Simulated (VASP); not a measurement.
Input of a VASP 6.6.1 run:

Contents of INCAR:

```
  ALGO = Normal
  EDIFF = 1E-6
  ENCUT = 600
  GGA = PE
  GGA_COMPAT = False
  ISIF = 2
  ISMEAR = 0
  LASPH = True
  LCHARG = True
  LELF = True
  LREAL = False
  LVHAR = True
  LWAVE = False
  NBANDS = 22
  NELM = 120
  PREC = Accurate
  SIGMA = 0.1
```

KPOINTS

```
k-points
0
Gamma
  6 6 2
```

The input POSCAR:

```
SbO4
1.0
    3.3797633716      0.0000000000      0.0000000000
   -1.6898816858      2.9269609386      0.0000000000
    0.0000000000      0.0000000000      8.7561485422
Sb O
1 4
Direct
    0.0000000000      0.0000000000      0.0000000000
    0.0000000000      0.0000000000      0.4301216749
    0.0000000000      0.0000000000      0.5698783251
    0.6666666667      0.3333333333      0.8907432236
    0.3333333333      0.6666666667      0.1092567764
```

Potentials or basis: VASP PAW PBE potentials, release 64 (Sb, O).

Run with:

```sh
$ cat potpaw_PBE.64/Sb/POTCAR potpaw_PBE.64/O/POTCAR > POTCAR
$ mpirun -np 1 vasp_std > vasp.out
```

(1) Estimate the largest force.

(2) Predict the band gap on the k mesh.

(3) What does it give for the pressure?

Answers

(1) 1.019 eV/Å.

(2) zero (an odd number of electrons rules out a gap without spin polarisation).

(3) 0.1 GPa.

Caveat: the standard files for N, O and F lose accuracy on very short bonds; spin-orbit coupling is left out, which moves the levels of the heavy elements; an odd number of electrons without spin polarisation forces a metal; a magnetic or distorted state may lie lower.

Timing: the PBE single point behind this (5 atoms in its input) needed 40 s of wall time on one MPI rank of Intel Xeon 8481C. The host was shared, so the time is rough.
